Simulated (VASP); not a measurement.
# CoPtO2 (R-3m) in VASP: further runs, part 2 of 2

VASP 6.6.1. Earlier steps stand in the parts before.

## (4) Single point, PBE (strain -0.015 along x and y, +0.030 along z)

Input file INCAR:

```
SYSTEM = CoPtO2
PREC = Accurate
ENCUT = 520
EDIFF = 1E-7
ISMEAR = 0
SIGMA = 0.15
LREAL = .False.
LASPH = .True.
NELM = 60
ALGO = Normal
ISIF = 2
LWAVE = .False.
LCHARG = .False.
GGA = PE
NBANDS = 24
```

Input file KPOINTS:

```
Automatic mesh
0
Gamma
  18 18 18
  0 0 0
```

Input file POSCAR:

```
CoPtO2
1.0
    1.4059840539      0.8117452720      6.1399172004
   -1.4059840539      0.8117452720      6.1399172004
    0.0000000000     -1.6234905440      6.1399172004
Co Pt O
1 1 2
Direct
    0.5000000000      0.5000000000      0.5000000000
    0.0000000000      0.0000000000      0.0000000000
    0.8876528272      0.8876528272      0.8876528272
    0.1123471728      0.1123471728      0.1123471728
```

Potentials or basis: VASP PAW PBE potentials, release 64 (Co, Pt, O).

Started as:

```
> cat potpaw_PBE.64/Co/POTCAR potpaw_PBE.64/Pt/POTCAR potpaw_PBE.64/O/POTCAR > POTCAR
> mpirun -np 1 vasp_std > vasp.out
```

OUTCAR:

```text
SYSTEM = CoPtO2
   PREC = Accurate
   ENCUT = 520
   EDIFF = 1E-7
   ISMEAR = 0
   LREAL = .False.
   LASPH = .True.
   NELM = 60
   ISIF = 2
   GGA = PE

 ion  position               nearest neighbor table
   1  0.500  0.500  0.500-   4 1.91   4 1.91   3 1.91   3 1.91   4 1.91   3 1.91
   2  0.000  0.000  0.000-   3 2.07   4 2.07
   3  0.888  0.888  0.888-   1 1.91   1 1.91   1 1.91   2 2.07
   4  0.112  0.112  0.112-   1 1.91   1 1.91   1 1.91   2 2.07

  LATTYP: Found a trigonal (rhomboedric) cell.
 ALAT       =     6.3509294418
 COS(alpha) =     0.9019796587

  Lattice vectors:

 A1 = (   1.4059840539,   0.8117452720,   6.1399172004)
 A2 = (  -1.4059840539,   0.8117452720,   6.1399172004)
 A3 = (   0.0000000000,  -1.6234905440,   6.1399172004)

Analysis of symmetry for initial positions (statically):
=====================================================================
 Subroutine PRICEL returns:
 Original cell was already a primitive cell.

 Routine SETGRP: Setting up the symmetry group for a
 trigonal (rhombohedral) supercell.

 Subroutine GETGRP returns: Found 12 space group operations
 (whereof 12 operations were pure point group operations)
 out of a pool of 12 trial point group operations.

The static configuration has the point symmetry D_3d.

Analysis of symmetry for dynamics (positions and initial velocities):
=====================================================================
 Subroutine PRICEL returns:
 Original cell was already a primitive cell.

 Routine SETGRP: Setting up the symmetry group for a
 trigonal (rhombohedral) supercell.

 Subroutine GETGRP returns: Found 12 space group operations
 (whereof 12 operations were pure point group operations)
 out of a pool of 12 trial point group operations.

The dynamic configuration has the point symmetry D_3d.

 Subroutine INISYM returns: Found 12 space group operations
 (whereof 12 operations are pure point group operations),
 and found     1 'primitive' translations

----------------------------------------------------------------------------------------

                                     Primitive cell

  volume of cell :      42.0450

  direct lattice vectors                    reciprocal lattice vectors
     1.405984054  0.811745272  6.139917200     0.355622810  0.205318925  0.054289549
    -1.405984054  0.811745272  6.139917200    -0.355622810  0.205318925  0.054289549
     0.000000000 -1.623490544  6.139917200     0.000000000 -0.410637850  0.054289549

  length of vectors
     6.350929442  6.350929442  6.350929442     0.414211056  0.414211056  0.414211056

  position of ions in fractional coordinates (direct lattice)
     0.500000000  0.500000000  0.500000000
     0.000000000  0.000000000  0.000000000
     0.887652827  0.887652827  0.887652827
     0.112347173  0.112347173  0.112347173

  ion indices of the primitive-cell ions
   primitive index   ion index
                 1           1
                 2           2
                 3           3
                 4           4

----------------------------------------------------------------------------------------

 KPOINTS: Automatic mesh

Automatic generation of k-mesh.
 Grid dimensions read from file:
 generate k-points for:   18   18   18

 Generating k-lattice:

  Cartesian coordinates                     Fractional coordinates (reciprocal lattice)
     0.019756823  0.011406607  0.003016086     0.055555556  0.000000000  0.000000000
    -0.019756823  0.011406607  0.003016086     0.000000000  0.055555556  0.000000000
     0.000000000 -0.022813214  0.003016086     0.000000000  0.000000000  0.055555556

  Length of vectors
     0.023011725  0.023011725  0.023011725

  Shift w.r.t. Gamma in fractional coordinates (k-lattice)
     0.000000000  0.000000000  0.000000000

 Subroutine IBZKPT returns following result:
 ===========================================

 Found    580 irreducible k-points:

 Following reciprocal coordinates:
            Coordinates               Weight
  0.000000  0.000000  0.000000      1.000000
  0.055556  0.000000  0.000000      6.000000
  0.111111  0.000000  0.000000      6.000000
  0.166667  0.000000  0.000000      6.000000
  0.222222 -0.000000  0.000000      6.000000
  0.277778  0.000000  0.000000      6.000000
[... 16 lines left out ...]
 -0.277778  0.055556  0.000000     12.000000
 -0.222222  0.055556  0.000000     12.000000
 [... further k-points ...]
   k-points           NKPTS =    580   k-points in BZ     NKDIM =    580   number of bands    NBANDS=     24
   number of dos      NEDOS =    301   number of ions     NIONS =      4
   total plane-waves  NPLWV = 110592
   dimension x,y,z NGX =    48 NGY =   48 NGZ =   48
   dimension x,y,z NGXF=    96 NGYF=   96 NGZF=   96
   ions per type =               1   1   2
   NGX,Y,Z   is equivalent  to a cutoff of  12.56, 12.56, 12.56 a.u.
   NGXF,Y,Z  is equivalent  to a cutoff of  25.13, 25.13, 25.13 a.u.
 SYSTEM =  CoPtO2
   PREC   = accura    normal or accurate (medium, high low for compatibility)
   ISTART =      0    job   : 0-new  1-cont  2-samecut
   ICHARG =      2    charge: 1-file 2-atom 10-const
   ISPIN  =      1    spin polarized calculation?
   LNONCOLLINEAR =      F non collinear calculations
   LSORBIT =      F    spin-orbit coupling
   LASPH  =      T    aspherical Exc in radial PAW
   ENCUT  =  520.0 eV  38.22 Ry    6.18 a.u.  11.81 11.81 11.81*2*pi/ulx,y,z
   NELM   =     60;   NELMIN=  2; NELMDL= -5     # of ELM steps
   EDIFF  = 0.1E-06   stopping-criterion for ELM
   LREAL  =      F    real-space projection
   EDIFFG = 0.1E-05   stopping-criterion for IOM
   NSW    =      0    number of steps for IOM
   IBRION =     -1    ionic relax: 0-MD 1-quasi-New 2-CG
   NFREE  =      0    steps in history (QN), initial steepest desc. (CG)
   ISIF   =      2    stress and relaxation
   ISYM   =      2    0-nonsym 1-usesym 2-fastsym
   POTIM  = 0.5000    time-step for ionic-motion
   TEBEG  =    0.0;   TEEND  =   0.0 temperature during run
   PSTRESS=    0.0 pullay stress
   NELECT =      31.0000    total number of electrons
   NUPDOWN=      -1.0000    fix difference up-down
   EMIN   =  10.00;   EMAX   =-10.00  energy-range for DOS
   EFERMI =   0.00;   METHOD = LEGACY
   ISMEAR =     0;   SIGMA  =   0.15  broadening in eV -4-tet -1-fermi 0-gaus
   EFERMI_NEDOS =   21; number of points for ismear=-14 and -15
   IALGO  =     38    algorithm
   IMIX   =      4    mixing-type and parameters
     AMIX     =   0.40;   BMIX     =  1.00
     AMIX_MAG =   1.60;   BMIX_MAG =  1.00
  volume/ion in A,a.u.               =      10.51        70.93
  Fermi-wavevector in a.u.,A,eV,Ry     =   1.478963  2.794836 29.760468  2.187333
  Thomas-Fermi vector in A             =   2.593180
   LORBIT       =      0    0 simple, 1 ext, 2 COOP (PROOUT), +10 PAW based schemes
   GGA     = PE    functional components
   LHFCALC =     F    Hartree Fock is set to
   AEXX    =    0.0000 exact exchange contribution
   IVDW    =     0    specifies the selected vdW correction
   LEPSILON=     F    determine dielectric tensor
   LRPA    =     F    only Hartree local field effects (RPA)
 non-spin polarized calculation
 Gauss-broadening in eV      SIGMA  =   0.15
  energy-cutoff  :      520.00
  volume of cell :       42.04
 maximum number of plane-waves:      1148
   NGX = 23   NGY = 23   NGZ = 23

 number of electron      31.0000001 magnetization

 Free energy of the ion-electron system (eV)
  ---------------------------------------------------
  ext. energy  EPLUGINS =         0.00000000
  ---------------------------------------------------
  free energy    TOTEN  =       -26.39386132 eV

  energy without entropy =      -26.38087649  energy(sigma->0) =      -26.38736891

 E-fermi :   8.3192     XC(G=0): -12.5462

 val. band max:        8.3006135605   @ k =  -0.3889  -0.3889   0.0556
 cond. band min:       8.3283335023   @ k =   0.4444   0.3889   0.0000
 fundamental gap:      0.0277199418
 Fermi energy:         8.3191729128

 k-point     1 :       0.0000    0.0000    0.0000
  band No.  band energies     occupation
      1     -12.9724      2.00000
      2     -11.2397      2.00000
      3      -0.9936      2.00000
      4       1.3696      2.00000
      5       2.1391      2.00000
      6       2.1391      2.00000
[... 16 lines left out ...]
     23      24.2034      0.00000
     24      26.0409      0.00000
[... 598 lines left out ...]
      2     -11.1526      2.00000
      3      -0.1665      2.00000
      4       1.0016      2.00000
      5       2.2093      2.00000
      6       2.4666      2.00000
[... 16 lines left out ...]
     23      22.2291      0.00000
     24      22.3501      0.00000

 [... further k-points ...]
[... 5 lines left out ...]
  --------------------------------------------------------------------------------------
  -------------------------------------------------------------------------------------
  Total        1.0772844      1.0772844     -3.1894355      0.0000000     -0.0000000      0.0000000
  in kB       41.0513092     41.0513092   -121.5375510      0.0000000     -0.0000000      0.0000000
  external PRESSURE =     -13.1449775 kB  Pullay stress =       0.0000000 kB

 VOLUME and BASIS-vectors are now :
 -----------------------------------------------------------------------------
  energy-cutoff  :      520.00
  volume of cell :       42.04
      direct lattice vectors                 reciprocal lattice vectors
     1.405984054  0.811745272  6.139917200     0.355622810  0.205318925  0.054289549
    -1.405984054  0.811745272  6.139917200    -0.355622810  0.205318925  0.054289549
     0.000000000 -1.623490544  6.139917200     0.000000000 -0.410637850  0.054289549

 POSITION                                       TOTAL-FORCE (eV/Angst)
 -----------------------------------------------------------------------------------
      0.00000      0.00000      9.20988        -0.000000      0.000000      0.000000
      0.00000      0.00000      0.00000         0.000000     -0.000000      0.000000
      0.00000      0.00000     16.35034         0.000000      0.000000      0.398284
      0.00000      0.00000      2.06941         0.000000      0.000000     -0.398284
 -----------------------------------------------------------------------------------
    total drift:                               -0.000000     -0.000000      0.000000

  FREE ENERGIE OF THE ION-ELECTRON SYSTEM (eV)
  ---------------------------------------------------
  free  energy   TOTEN  =       -26.3938613182 eV

  energy  without entropy=      -26.3808764925  energy(sigma->0) =      -26.38736891
```

OSZICAR:

```text
N       E                     dE             d eps       ncg     rms          rms(c)
DAV:   1     0.235310316249E+03    0.23531E+03   -0.15050E+04 28200   0.142E+03
DAV:   2    -0.137746582153E+02   -0.24908E+03   -0.22372E+03 30216   0.340E+02
DAV:   3    -0.311711005459E+02   -0.17396E+02   -0.16912E+02 34128   0.100E+02
DAV:   4    -0.314282406500E+02   -0.25714E+00   -0.25694E+00 32280   0.125E+01
DAV:   5    -0.314340530779E+02   -0.58124E-02   -0.58121E-02 35640   0.189E+00    0.257E+01
DAV:   6    -0.339132077662E+02   -0.24792E+01   -0.28598E+01 33056   0.967E+01    0.375E+01
DAV:   7    -0.272525898433E+02    0.66606E+01   -0.20721E+01 36232   0.117E+02    0.155E+01
DAV:   8    -0.263742962096E+02    0.87829E+00   -0.52475E+00 38176   0.209E+01    0.530E+00
DAV:   9    -0.263942542703E+02   -0.19958E-01   -0.35884E-01 30536   0.457E+00    0.172E+00
DAV:  10    -0.263941174018E+02    0.13687E-03   -0.14210E-02 41704   0.137E+00    0.538E-01
DAV:  11    -0.263940423185E+02    0.75083E-04   -0.50283E-03 35008   0.661E-01    0.297E-01
DAV:  12    -0.263939406609E+02    0.10166E-03   -0.20969E-04 40872   0.164E-01    0.172E-01
DAV:  13    -0.263938595133E+02    0.81148E-04   -0.19752E-04 39904   0.222E-01    0.310E-02
DAV:  14    -0.263938618044E+02   -0.22911E-05   -0.18663E-05 29784   0.386E-02    0.216E-02
DAV:  15    -0.263938616005E+02    0.20386E-06   -0.72015E-07 38912   0.108E-02    0.987E-03
DAV:  16    -0.263938612423E+02    0.35823E-06   -0.49678E-07 35608   0.974E-03    0.178E-03
DAV:  17    -0.263938613182E+02   -0.75888E-07   -0.64917E-08 18888   0.222E-03
   1 F= -.26393861E+02 E0= -.26387369E+02  d E =-.129848E-01
```

It took 29 min on 1 thread of AMD EPYC 9R45 (Zen 5), shared host; peak memory 0.77 GiB.

What came out:

```
Free energy            : -26.3939 eV
Pressure               : -1.3 GPa
Largest force          : 0.398 eV/Å
Band gap on the k mesh : zero (an odd number of electrons rules out a gap without spin polarisation)
```

Forces on the atoms (eV/Å):
```
Co   0.000  0.000  0.000
Pt   0.000  0.000  0.000
O    0.000  0.000  0.398
O    0.000  0.000 -0.398
```

Stress tensor (GPa, compression positive):
```
  4.11   0.00   0.00
  0.00   4.11   0.00
  0.00   0.00 -12.15
```

Levels at points of the mesh, in eV from the Fermi level:
```csv
k point,band 13,band 14,band 15,band 16,band 17,band 18,band 19,band 20
"(0.00, 0.00, 0.00)",-1.88,-1.66,-1.50,-1.50,1.73,1.73,2.15,5.59
"(0.50, 0.00, 0.00)",-1.19,-0.94,0.15,1.01,1.04,1.31,2.47,6.88
"(0.50, 0.50, 0.00)",-1.19,-0.97,0.02,0.15,1.64,2.11,2.48,7.42
"(0.50, 0.50, 0.50)",-1.84,-0.95,-0.79,-0.79,1.41,1.41,3.19,4.45
```

Caveat: the cell differs from its parent crystal (strain -0.015 along x and y, +0.030 along z); the stress differs along the axes, from -12 to 4 GPa; spin-orbit coupling is left out, which moves the levels of the heavy elements; an odd number of electrons without spin polarisation forces a metal; a magnetic or distorted state may lie lower; the run has no spin polarisation; semilocal functionals often make such compounds metallic where correlation or magnetic order opens a gap, which also shifts bond lengths. Spin polarisation is off, so any magnetic state and its effect on volume and gap are missing.

## (5) Overview

```csv
cell,gap on the mesh (eV),pressure (GPa),largest force (eV/Å)
"a = 6.013 Å, angles 27.5°, 4 atoms",none,10.5,0.49
"a = 6.178 Å, angles 26.3°, 4 atoms",none,7.2,0.26
"a = 6.351 Å, angles 25.6°, 4 atoms",none,-1.3,0.40
```

Alike in all rows: task single point; level PBE; potentials or basis VASP PAW PBE potentials, release 64 (Co, Pt, O); no spin polarisation; k mesh 18 × 18 × 18; cutoff (eV) 520; smearing gaussian 0.15 eV.

Caveats: spin-orbit coupling is left out, which moves the levels of the heavy elements; an odd number of electrons without spin polarisation forces a metal; a magnetic or distorted state may lie lower; the run has no spin polarisation; semilocal functionals often make such compounds metallic where correlation or magnetic order opens a gap, which also shifts bond lengths; the stress differs along the axes, from 4 to 23 GPa (at least some runs); the cell stands under pressure (at least some runs).

Total energies depend on the potentials used, so only differences within one code and one set of settings carry meaning.

The gap in the log of VASP goes by the Fermi energy; the results here count the filled bands.